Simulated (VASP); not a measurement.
# Fe in VASP: notebook

Runs on Fe. Level: PBEsol. Tasks: single point.

All numbers are computed with VASP 6.6.1; they aren't measurements. Logs are shortened: lines on timing, memory, paths and dates and some standing lists are left out, and cuts for length are marked.

### Step 1. The cell of the first run

The cell holds a slab with vacuum, 3 atoms: a = 3.943 Å, b = 3.943 Å, c = 17.610 Å, α = 90.00°, β = 90.00°, γ = 120.00°.

### Step 2. Single point, PBEsol, collinear spin, ferromagnetic start

The input, INCAR:

```
SYSTEM = Fe
PREC = Accurate
ENCUT = 520
EDIFF = 1E-7
ISMEAR = -1
SIGMA = 0.08
LREAL = .False.
LASPH = .True.
NELM = 150
ALGO = Normal
ISIF = 2
LWAVE = .False.
LCHARG = .True.
ISPIN = 2
MAGMOM = 2.5 2.5 2.5
LORBIT = 11
LMAXMIX = 4
LDIPOL = .True.
IDIPOL = 3
DIPOL = 0.5 0.5 0.500
GGA = PS
LELF = .True.
LVHAR = .True.
LVACPOTAV = .True.
NBANDS = 23
```

The input, KPOINTS:

```
Automatic mesh
0
Gamma
  11 11 1
  0 0 0
```

The input, POSCAR:

```
Fe
1.0
    3.9430112925      0.0000000000      0.0000000000
   -1.9715056462      3.4147479467      0.0000000000
    0.0000000000      0.0000000000     17.6097000000
Fe
3
Direct
    0.1666666665      0.3333333335      0.4542942918
    0.5000000005      0.9999999995      0.4999999999
    0.8333333335      0.6666666665      0.5457057082
```

Potentials or basis: VASP PAW PBE potentials, release 64 (Fe).

Command:

```
cat potpaw_PBE.64/Fe/POTCAR > POTCAR
mpirun -np 1 vasp_std > vasp.out
```

OUTCAR:

```text
SYSTEM = Fe
   PREC = Accurate
   ENCUT = 520
   EDIFF = 1E-7
   ISMEAR = -1
   LREAL = .False.
   LASPH = .True.
   NELM = 150
   ISIF = 2
   ISPIN = 2
   LORBIT = 11
   GGA = PS

 ion  position               nearest neighbor table
   1  0.167  0.333  0.454-   2 2.41   2 2.41   2 2.41   3 2.79   3 2.79   3 2.79
   2  0.500  1.000  0.500-   1 2.41   1 2.41   3 2.41   3 2.41   3 2.41   1 2.41
   3  0.833  0.667  0.546-   2 2.41   2 2.41   2 2.41   1 2.79   1 2.79   1 2.79

  LATTYP: Found a hexagonal cell.
 ALAT       =     3.9430112925
 C/A-ratio  =     4.4660536564

  Lattice vectors:

 A1 = (   3.9430112925,   0.0000000000,   0.0000000000)
 A2 = (  -1.9715056462,   3.4147479467,   0.0000000000)
 A3 = (   0.0000000000,   0.0000000000,  17.6097000000)

Analysis of symmetry for initial positions (statically):
=====================================================================
 Subroutine PRICEL returns:
 Original cell was already a primitive cell.

 Routine SETGRP: Setting up the symmetry group for a
 hexagonal supercell.

 Subroutine GETGRP returns: Found 12 space group operations
 (whereof  4 operations were pure point group operations)
 out of a pool of 24 trial point group operations.

The static configuration has the point symmetry C_2h.
 The point group associated with its full space group is D_3d.

Analysis of symmetry for dynamics (positions and initial velocities):
=====================================================================
 Subroutine PRICEL returns:
 Original cell was already a primitive cell.

 Routine SETGRP: Setting up the symmetry group for a
 hexagonal supercell.

 Subroutine GETGRP returns: Found 12 space group operations
 (whereof  4 operations were pure point group operations)
 out of a pool of 24 trial point group operations.

The dynamic configuration has the point symmetry C_2h.
 The point group associated with its full space group is D_3d.

Analysis of structural, dynamic, and magnetic symmetry:
=====================================================================
 Subroutine PRICEL returns:
 Original cell was already a primitive cell.

 Routine SETGRP: Setting up the symmetry group for a
 hexagonal supercell.

 Subroutine GETGRP returns: Found 12 space group operations
 (whereof  4 operations were pure point group operations)
 out of a pool of 24 trial point group operations.

The overall configuration has the point symmetry C_2h.
 The point group associated with its full space group is D_3d.

 Subroutine INISYM returns: Found 12 space group operations
 (whereof  4 operations are pure point group operations),
 and found     1 'primitive' translations

----------------------------------------------------------------------------------------

                                     Primitive cell

  volume of cell :     237.1039

  direct lattice vectors                    reciprocal lattice vectors
     3.943011293  0.000000000  0.000000000     0.253613273  0.146423692  0.000000000
    -1.971505646  3.414747947  0.000000000     0.000000000  0.292847383  0.000000000
     0.000000000  0.000000000 17.609700000     0.000000000  0.000000000  0.056786885

  length of vectors
     3.943011293  3.943011292 17.609700000     0.292847383  0.292847383  0.056786885

  position of ions in fractional coordinates (direct lattice)
     0.166666666  0.333333334  0.454294292
     0.500000001  0.999999999  0.500000000
     0.833333334  0.666666666  0.545705708

  ion indices of the primitive-cell ions
   primitive index   ion index
                 1           1
                 2           2
                 3           3

----------------------------------------------------------------------------------------

 KPOINTS: Automatic mesh

Automatic generation of k-mesh.
 Grid dimensions read from file:
 generate k-points for:   11   11    1

 Generating k-lattice:

  Cartesian coordinates                     Fractional coordinates (reciprocal lattice)
     0.023055752  0.013311245  0.000000000     0.090909091  0.000000000  0.000000000
     0.000000000  0.026622489  0.000000000     0.000000000  0.090909091  0.000000000
     0.000000000  0.000000000  0.056786885     0.000000000  0.000000000  1.000000000

  Length of vectors
     0.026622489  0.026622489  0.056786885

  Shift w.r.t. Gamma in fractional coordinates (k-lattice)
     0.000000000  0.000000000  0.000000000

 Subroutine IBZKPT returns following result:
 ===========================================

 Found     16 irreducible k-points:

 Following reciprocal coordinates:
            Coordinates               Weight
  0.000000  0.000000  0.000000      1.000000
  0.090909  0.000000  0.000000      6.000000
  0.181818 -0.000000  0.000000      6.000000
  0.272727 -0.000000  0.000000      6.000000
  0.363636  0.000000  0.000000      6.000000
  0.454545 -0.000000  0.000000      6.000000
[... 8 lines left out ...]
  0.272727  0.272727  0.000000      6.000000
  0.363636  0.272727  0.000000      6.000000
   k-points           NKPTS =     16   k-points in BZ     NKDIM =     16   number of bands    NBANDS=     23
   number of dos      NEDOS =    301   number of ions     NIONS =      3
   total plane-waves  NPLWV = 126000
   dimension x,y,z NGX =    30 NGY =   30 NGZ =  140
   dimension x,y,z NGXF=    60 NGYF=   60 NGZF=  280
   ions per type =               3
   NGX,Y,Z   is equivalent  to a cutoff of  12.65, 12.65, 13.22 a.u.
   NGXF,Y,Z  is equivalent  to a cutoff of  25.30, 25.30, 26.43 a.u.
 SYSTEM =  Fe
   PREC   = accura    normal or accurate (medium, high low for compatibility)
   ISTART =      0    job   : 0-new  1-cont  2-samecut
   ICHARG =      2    charge: 1-file 2-atom 10-const
   ISPIN  =      2    spin polarized calculation?
   LNONCOLLINEAR =      F non collinear calculations
   LSORBIT =      F    spin-orbit coupling
   LASPH  =      T    aspherical Exc in radial PAW
   ENCUT  =  520.0 eV  38.22 Ry    6.18 a.u.   7.33  7.33 32.74*2*pi/ulx,y,z
   NELM   =    150;   NELMIN=  2; NELMDL= -5     # of ELM steps
   EDIFF  = 0.1E-06   stopping-criterion for ELM
   LREAL  =      F    real-space projection
   EDIFFG = 0.1E-05   stopping-criterion for IOM
   NSW    =      0    number of steps for IOM
   IBRION =     -1    ionic relax: 0-MD 1-quasi-New 2-CG
   NFREE  =      0    steps in history (QN), initial steepest desc. (CG)
   ISIF   =      2    stress and relaxation
   ISYM   =      2    0-nonsym 1-usesym 2-fastsym
   POTIM  = 0.5000    time-step for ionic-motion
   TEBEG  =    0.0;   TEEND  =   0.0 temperature during run
   PSTRESS=    0.0 pullay stress
   NELECT =      24.0000    total number of electrons
   NUPDOWN=      -1.0000    fix difference up-down
   EMIN   =  10.00;   EMAX   =-10.00  energy-range for DOS
   EFERMI =   0.00;   METHOD = LEGACY
   ISMEAR =    -1;   SIGMA  =   0.08  broadening in eV -4-tet -1-fermi 0-gaus
   EFERMI_NEDOS =   21; number of points for ismear=-14 and -15
   IALGO  =     38    algorithm
   IMIX   =      4    mixing-type and parameters
     AMIX     =   0.40;   BMIX     =  1.00
     AMIX_MAG =   1.60;   BMIX_MAG =  1.00
  volume/ion in A,a.u.               =      79.03       533.35
  Fermi-wavevector in a.u.,A,eV,Ry     =   0.762955  1.441776  7.919960  0.582101
  Thomas-Fermi vector in A             =   1.862531
   LORBIT       =     11    0 simple, 1 ext, 2 COOP (PROOUT), +10 PAW based schemes
   GGA     = PS    functional components
   LHFCALC =     F    Hartree Fock is set to
   AEXX    =    0.0000 exact exchange contribution
   IVDW    =     0    specifies the selected vdW correction
   LEPSILON=     F    determine dielectric tensor
   LRPA    =     F    only Hartree local field effects (RPA)
 spin polarized calculation
  energy-cutoff  :      520.00
  volume of cell :      237.10
 maximum number of plane-waves:      6413
 NGX is ok and might be reduce to    30
   NGX = 15   NGY = 15   NGZ = 65

 dipolmoment           0.000000      0.000000     -0.000000 electrons x Angstroem

 number of electron      23.9999982 magnetization       8.4161582

 dipolmoment           0.000000      0.000000      0.000000 electrons x Angstroem

 Free energy of the ion-electron system (eV)
  ---------------------------------------------------
  ext. energy  EPLUGINS =         0.00000000
  ---------------------------------------------------
  free energy    TOTEN  =       -21.43597086 eV

  energy without entropy =      -21.35798507  energy(sigma->0) =      -21.39697796

 E-fermi :  -2.5949     XC(G=0):  -3.1700

 val. band max:       -2.6189031643   @ k =   0.1818   0.0909   0.0000
 cond. band min:      -2.5615980902   @ k =   0.1818   0.0909   0.0000
 fundamental gap:      0.0573050741
 Fermi energy:        -2.5949367052

 spin component 1

 k-point     1 :       0.0000    0.0000    0.0000
  band No.  band energies     occupation
      1      -8.3848      1.00000
      2      -6.1419      1.00000
      3      -6.1419      1.00000
      4      -5.8089      1.00000
      5      -5.3728      1.00000
      6      -5.3728      1.00000
[... 389 lines left out ...]
      6      -5.4705      1.00000
[... 15 lines left out ...]
     22       4.1183      0.00000
     23       4.3334      0.00000
 Fermi energy:        -2.5949367052

 spin component 2

 k-point     1 :       0.0000    0.0000    0.0000
  band No.  band energies     occupation
      1      -7.9531      1.00000
      2      -4.1003      1.00000
      3      -4.0554      1.00000
      4      -4.0554      1.00000
      5      -3.2317      0.99965
      6      -3.2317      0.99965
[... 405 lines left out ...]
     22       4.5153      0.00000
     23       4.6640      0.00000

------------------------ aborting loop because EDIFF is reached ----------------------------------------

  FORCE on cell =-STRESS in cart. coord.  units (eV):
  Direction    XX          YY          ZZ          XY          YZ          ZX
  --------------------------------------------------------------------------------------
  -------------------------------------------------------------------------------------
  Total       -5.2326596     -5.2326596     -2.0529659     -0.0000000     -0.0000000      0.0000000
  in kB      -35.3585487    -35.3585487    -13.8724663     -0.0000000     -0.0000000      0.0000000
  external PRESSURE =     -28.1965213 kB  Pullay stress =       0.0000000 kB

 VOLUME and BASIS-vectors are now :
 -----------------------------------------------------------------------------
  energy-cutoff  :      520.00
  volume of cell :      237.10
      direct lattice vectors                 reciprocal lattice vectors
     3.943011293  0.000000000  0.000000000     0.253613273  0.146423692  0.000000000
    -1.971505646  3.414747947  0.000000000     0.000000000  0.292847383  0.000000000
     0.000000000  0.000000000 17.609700000     0.000000000  0.000000000  0.056786885

 POSITION                                       TOTAL-FORCE (eV/Angst)
 -----------------------------------------------------------------------------------
     -0.00000      1.13825      7.99999        -0.000000     -0.000000      1.275076
      0.00000      3.41475      8.80485         0.000000     -0.000000      0.000000
      1.97151      2.27650      9.60971         0.000000      0.000000     -1.275076
 -----------------------------------------------------------------------------------
    total drift:                               -0.000000      0.000000      0.000001

  FREE ENERGIE OF THE ION-ELECTRON SYSTEM (eV)
  ---------------------------------------------------
  free  energy   TOTEN  =       -21.4359708596 eV

  energy  without entropy=      -21.3579850702  energy(sigma->0) =      -21.39697796

 vacuum level on the upper side and lower side of the slab         1.530         1.530

 total charge

# of ion       s       p       d       tot
------------------------------------------
    1        0.452   0.255   6.148   6.854
    2        0.504   0.375   6.279   7.158
    3        0.452   0.255   6.148   6.854
--------------------------------------------------
tot          1.408   0.884  18.574  20.866

 magnetization (x)

# of ion       s       p       d       tot
------------------------------------------
    1        0.023  -0.005   2.905   2.923
    2       -0.032  -0.012   2.332   2.289
    3        0.023  -0.005   2.905   2.923
--------------------------------------------------
tot          0.014  -0.021   8.143   8.135
```

It took 5.6 min on 1 thread of AMD EPYC 7R13 (Zen 3), shared host; peak memory 0.45 GiB.

What came out:

```
Free energy                                           : -21.4360 eV
Largest force                                         : 1.275 eV/Å
Net moment                                            : 8.42 μB per cell
Site moments                                          : Fe +2.92, +2.29 (each value once) μB
Valence electrons inside the program's atomic spheres : Fe 6.85, 7.16 (each value once)
```

Forces on the atoms (eV/Å):
```
Fe   0.000  0.000  1.275
Fe   0.000  0.000  0.000
Fe   0.000  0.000 -1.275
```

Caveat: the PAW data sets were made with another functional, which shifts forces and pressure a little.

### Step 3. Single point, PBEsol, collinear spin, ferromagnetic start

The input, INCAR:

```
SYSTEM = Fe
  PREC = Accurate
  ENCUT = 520
  EDIFF = 1E-6
  ISMEAR = -1
  SIGMA = 0.08
  LREAL = .False.
  LASPH = .True.
  NELM = 150
  ALGO = Normal
  ISIF = 2
  LWAVE = .False.
  LCHARG = .True.
  ISPIN = 2
  MAGMOM = 2.5 2.5 2.5
  LORBIT = 11
  LMAXMIX = 4
  LDIPOL = .True.
  IDIPOL = 3
  DIPOL = 0.5 0.5 0.500
  GGA = PS
  LELF = .True.
  LVHAR = .True.
  LVACPOTAV = .True.
  NBANDS = 23
```

The input, KPOINTS:

```
regular mesh
0
Gamma
  11 11 1
  0 0 0
```

The input, POSCAR:

```
Fe
1.0
    3.9430112925      0.0000000000      0.0000000000
   -1.9715056462      3.4147479467      0.0000000000
    0.0000000000      0.0000000000     17.6097000000
Fe
3
Direct
    0.1666666667      0.3333333333      0.4762801342
    0.5000000000      1.0000000000      0.4999999950
    0.8333333333      0.6666666667      0.5237198708
```

Potentials or basis: VASP PAW PBE potentials, release 64 (Fe).

Command:

```
cat potpaw_PBE.64/Fe/POTCAR > POTCAR
mpirun -np 1 vasp_std > vasp.out
```

OUTCAR:

```text
SYSTEM = Fe
   PREC = Accurate
   ENCUT = 520
   EDIFF = 1E-6
   ISMEAR = -1
   LREAL = .False.
   LASPH = .True.
   NELM = 150
   ISIF = 2
   ISPIN = 2
   LORBIT = 11
   GGA = PS

 ion  position               nearest neighbor table
   1  0.167  0.333  0.476-   2 2.31   2 2.31   2 2.31   3 2.42   3 2.42   3 2.42
   2  0.500  0.000  0.500-   1 2.31   1 2.31   1 2.31   3 2.31   3 2.31   3 2.31
   3  0.833  0.667  0.524-   2 2.31   2 2.31   2 2.31   1 2.42   1 2.42   1 2.42

  LATTYP: Found a hexagonal cell.
 ALAT       =     3.9430112925
 C/A-ratio  =     4.4660536564

  Lattice vectors:

 A1 = (   3.9430112925,   0.0000000000,   0.0000000000)
 A2 = (  -1.9715056462,   3.4147479467,   0.0000000000)
 A3 = (   0.0000000000,   0.0000000000,  17.6097000000)

Analysis of symmetry for initial positions (statically):
=====================================================================
 Subroutine PRICEL returns:
 Original cell was already a primitive cell.

 Routine SETGRP: Setting up the symmetry group for a
 hexagonal supercell.

 Subroutine GETGRP returns: Found 12 space group operations
 (whereof  4 operations were pure point group operations)
 out of a pool of 24 trial point group operations.

The static configuration has the point symmetry C_2h.
 The point group associated with its full space group is D_3d.

Analysis of symmetry for dynamics (positions and initial velocities):
=====================================================================
 Subroutine PRICEL returns:
 Original cell was already a primitive cell.

 Routine SETGRP: Setting up the symmetry group for a
 hexagonal supercell.

 Subroutine GETGRP returns: Found 12 space group operations
 (whereof  4 operations were pure point group operations)
 out of a pool of 24 trial point group operations.

The dynamic configuration has the point symmetry C_2h.
 The point group associated with its full space group is D_3d.

Analysis of structural, dynamic, and magnetic symmetry:
[... 153 lines left out ...]
  free energy    TOTEN  =       -21.82201081 eV

  energy without entropy =      -21.75541802  energy(sigma->0) =      -21.78871441

 E-fermi :  -3.1376     XC(G=0):  -2.9386

 val. band max:       -3.1586839659   @ k =   0.1818  -0.0000   0.0000
 cond. band min:      -3.1159152982   @ k =   0.2727   0.1818   0.0000
 fundamental gap:      0.0427686677
 Fermi energy:        -3.1375723824

 spin component 1

 k-point     1 :       0.0000    0.0000    0.0000
  band No.  band energies     occupation
      1      -9.3355      1.00000
      2      -6.7514      1.00000
      3      -6.7514      1.00000
      4      -6.2337      1.00000
      5      -6.2337      1.00000
      6      -5.6486      1.00000
[... 405 lines left out ...]
     22       4.7570      0.00000
     23       4.8004      0.00000
 Fermi energy:        -3.1375723824

 spin component 2

 k-point     1 :       0.0000    0.0000    0.0000
  band No.  band energies     occupation
      1      -8.7849      1.00000
      2      -4.9865      1.00000
      3      -4.9865      1.00000
      4      -4.3316      1.00000
      5      -4.3316      1.00000
      6      -3.9681      0.99997
[... 405 lines left out ...]
     22       4.8490      0.00000
     23       4.9054      0.00000

------------------------ aborting loop because EDIFF is reached ----------------------------------------

  FORCE on cell =-STRESS in cart. coord.  units (eV):
  Direction    XX          YY          ZZ          XY          YZ          ZX
  --------------------------------------------------------------------------------------
  -------------------------------------------------------------------------------------
  Total       -0.3692675     -0.3692675      0.0230182     -0.0000000     -0.0000000     -0.0000000
  in kB       -2.4952440     -2.4952440      0.1555404     -0.0000000     -0.0000000     -0.0000000
  external PRESSURE =      -1.6116492 kB  Pullay stress =       0.0000000 kB

 VOLUME and BASIS-vectors are now :
 -----------------------------------------------------------------------------
  energy-cutoff  :      520.00
  volume of cell :      237.10
      direct lattice vectors                 reciprocal lattice vectors
     3.943011293  0.000000000  0.000000000     0.253613273  0.146423692  0.000000000
    -1.971505646  3.414747947  0.000000000     0.000000000  0.292847383  0.000000000
     0.000000000  0.000000000 17.609700000     0.000000000  0.000000000  0.056786885

 POSITION                                       TOTAL-FORCE (eV/Angst)
 -----------------------------------------------------------------------------------
      0.00000      1.13825      8.38715         0.000000      0.000000     -0.028518
      1.97151      0.00000      8.80485        -0.000000     -0.000000      0.000000
      1.97151      2.27650      9.22255        -0.000000      0.000000      0.028518
 -----------------------------------------------------------------------------------
    total drift:                               -0.000000      0.000000      0.000051

  FREE ENERGIE OF THE ION-ELECTRON SYSTEM (eV)
  ---------------------------------------------------
  free  energy   TOTEN  =       -21.8220108062 eV

  energy  without entropy=      -21.7554180190  energy(sigma->0) =      -21.78871441

 vacuum level on the upper side and lower side of the slab         1.587         1.587

 total charge

# of ion       s       p       d       tot
------------------------------------------
    1        0.528   0.388   6.250   7.166
    2        0.549   0.441   6.316   7.307
    3        0.528   0.388   6.250   7.166
--------------------------------------------------
tot          1.606   1.218  18.815  21.639

 magnetization (x)

# of ion       s       p       d       tot
------------------------------------------
    1        0.019  -0.012   2.477   2.484
    2        0.010   0.012   2.090   2.112
    3        0.019  -0.012   2.477   2.484
--------------------------------------------------
tot          0.048  -0.011   7.044   7.081
```

Run time: 5.2 min. Hardware: 1 thread of AMD EPYC 7R13 (Zen 3), shared host; peak memory 0.44 GiB.

What came out:

```
Free energy                                           : -21.8220 eV
Largest force                                         : 0.029 eV/Å
Net moment                                            : 7.28 μB per cell
Site moments                                          : Fe +2.48, +2.11 (each value once) μB
Valence electrons inside the program's atomic spheres : Fe 7.17, 7.31 (each value once)
```

Forces in eV/Å, atoms in the order of the input:
```
Fe   0.000  0.000 -0.029
Fe   0.000  0.000  0.000
Fe   0.000  0.000  0.029
```

Caveat: the PAW data sets were made with another functional, which shifts forces and pressure a little.

(Continued in part 2 of 2.)
